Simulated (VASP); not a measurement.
A run of VASP 6.6.1 is set up as follows.

File INCAR:

```
PREC = Accurate ; ENCUT = 520
EDIFF = 1E-6 ; ISMEAR = -1
SIGMA = 0.01 ; LREAL = False
LASPH = True ; NELM = 120
ALGO = Normal ; ISIF = 2
LWAVE = False ; LCHARG = False
GGA = PE ; NBANDS = 102
GGA_COMPAT = False
```

KPOINTS

```
Automatic mesh
0
Gamma
  1 1 1
  0.25 0.25 0.25
```

POSCAR

```
Hf8O15
1.0
    0.0000000000      5.0697034800      5.1017273300
    5.2943205200      0.0000000000      5.1017273300
    5.2943205200      5.0697034800      0.0000000000
Hf O
8 15
Direct
    0.2420684908      0.0053739769      0.0252826483
    0.7445113535      0.5040671353      0.5340815712
    0.2511287798      0.4812012250      1.0076525326
    0.7768639858      0.9766619127      0.4867166211
    0.2268145854      0.0226385738      0.5118615550
    0.7228985524      0.5297714918      0.0082550574
    0.2547076168      0.4921476645      0.4696643340
    0.7456314935      1.0048313248      0.9675823137
    0.0332438436      0.3242435096      0.0499933717
    0.5438922320      0.8336092583      0.5352387313
    0.9091998169      0.9663759207      0.1617135060
    0.1114035539      0.3835541020      0.3614891921
    0.6041017134      0.8910997168      0.8480035289
    0.3424925857      0.6479204006      0.1096113705
    0.8556385336      0.1437098577      0.6019427686
    0.1455433080      0.8431110582      0.4105353682
    0.4646880919      0.4116153071      0.7309751306
    0.4011476736      0.0874050927      0.1523801631
    0.8960344973      0.5881261625      0.6521980633
    0.2245512644      0.1660670245      0.7085983801
    0.7281858593      0.6590107787      0.2078653356
    0.0889561238      0.7942763009      0.8302836341
    0.5782523588      0.2958962798      0.3453132932
```

Potentials or basis: VASP PAW PBE potentials, release 64 (Hf_pv, O).

Run with:

```sh
$ cat potpaw_PBE.64/Hf_pv/POTCAR potpaw_PBE.64/O/POTCAR > POTCAR
$ mpirun -np 1 vasp_std > vasp.out
```

(1) Estimate the largest force.

(2) What does it give for the pressure?

Results:

(1) 2.481 eV/Å.

(2) -3.5 GPa.

Run time: the PBE single point behind this (23 atoms in its input) took 3.2 min (wall time) on one MPI rank of Intel Xeon 8481C. The host was shared with other jobs, which can slow a run.
